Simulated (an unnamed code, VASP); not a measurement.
**Zr2Ir in VASP and in the unnamed code**

```
Zr Ir
1.0
    -3.23064    3.23064    2.82466
     3.23064   -3.23064    2.82466
     3.23064    3.23064   -2.82466
Zr Ir
4 2
Cartesian
  1.0929 4.3236 0.0000
  2.1377 -1.0929 2.8247
  1.0929 2.1377 2.8247
  2.1377 1.0929 0.0000
  0.0000 0.0000 4.2370
  0.0000 0.0000 1.4123
```

Alike in both runs: functional PBEsol; k mesh 8 × 8 × 8; occupations gaussian, width 0.1 eV; no spin polarisation.

The unnamed code relaxed the structure, and its values are those at the end. VASP's run is a single point on that final structure, the one shown.

|  | VASP | unnamed code |
| --- | --- | --- |
| version | VASP 6.6.1 | unnamed code |
| potentials or method | VASP PAW PBE potentials, release 64 (Zr_sv, Ir) | scalar-relativistic, plane waves, PAW |
| plane-wave cutoff (eV) | 520 | 420 |
| valence electrons in the cell | 66 | 82 |

```tsv
	VASP	unnamed code	unnamed code less VASP
gap on the k mesh at the Fermi level (eV)	none	none	-
pressure (GPa)	0.2	0.0	-0.18
```

VASP's potentials were made for PBE, not for PBEsol. A gap of «none» marks a metal or a gap that the smearing closes. VASP's potentials hold 66 valence electrons a cell and the unnamed code's 82, so a difference there can come from the potentials and not from the codes.

Neither program's run includes spin-orbit coupling.

Time and hardware:

- unnamed code: 68 s of wall time on 2 threads of an Arm Neoverse V2, started by `dft run input.yaml --threads 2 --pin off --max-ram 5120MiB --backend cpu --events-out ev --progress --plain --runs-dir out`.

Each time is that of a single run on a host shared with other jobs, which can slow it. The unnamed code's time covers its whole relaxation, of 6 steps. The unnamed code was a development build. These times show the scale of the cost.
